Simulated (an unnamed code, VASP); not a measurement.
One calculation of MgCd2Se3, two programs

```
Mg Cd Se
1.0
     4.13302    0.00000    0.00000
    -2.06651    3.57930    0.00000
     0.00000    0.00000   10.12379
Mg Cd Se
1 2 3
Direct
  0.33333 0.66667 0.66667
  0.00000 0.00000 0.00000
  0.66667 0.33333 0.33333
  0.00000 0.00000 0.75000
  0.33333 0.66667 0.41667
  0.66667 0.33333 0.08333
```

Alike in both runs: task relaxation of cell and atoms; functional PBE; k mesh 6 × 6 × 2; occupations gaussian, width 0.1 eV; no spin polarisation.

|  | VASP | unnamed code |
| --- | --- | --- |
| version | VASP 6.6.1 | unnamed code |
| potentials or method | VASP PAW PBE potentials, release 64 (Mg, Cd, Se), cutoff 600 eV | scalar-relativistic, plane waves, PAW |
| valence electrons in the cell | 44 | 98 |

```tsv
	VASP	unnamed code	unnamed code less VASP
gap on the k mesh at the Fermi level, each at its own relaxed structure (eV)	0.95	0.96	+0.009
relaxed volume (Å³/atom)	28.84	28.83	-0.012
relaxed cell length with the largest relative difference (Å)	10.615	10.594	-0.0203
```

VASP's potentials hold 44 valence electrons a cell and the unnamed code's 98, so a difference there can come from the potentials and not from the codes.

Noted on VASP's run: the volume moved by over 15 %.

Time and hardware:

|  | VASP | unnamed code |
| --- | --- | --- |
| wall time | not given | 101 s |
| run on | 1 core | 1 thread |
| processor | Intel Xeon 6975P-C (Granite Rapids) | Intel Xeon at 2.5 GHz (Skylake/Cascade Lake) |
| launch command | `mpirun -np 1 vasp_std > vasp.out` | `dft run input.yaml --threads 1 --pin off --max-ram 2560MiB --backend cpu --events-out ev --progress --plain --runs-dir out` |

Each run was timed once on a shared host, so it is rough. The unnamed code's time covers its whole relaxation, of 4 steps. The unnamed code was a development build. These times show the scale of the cost.
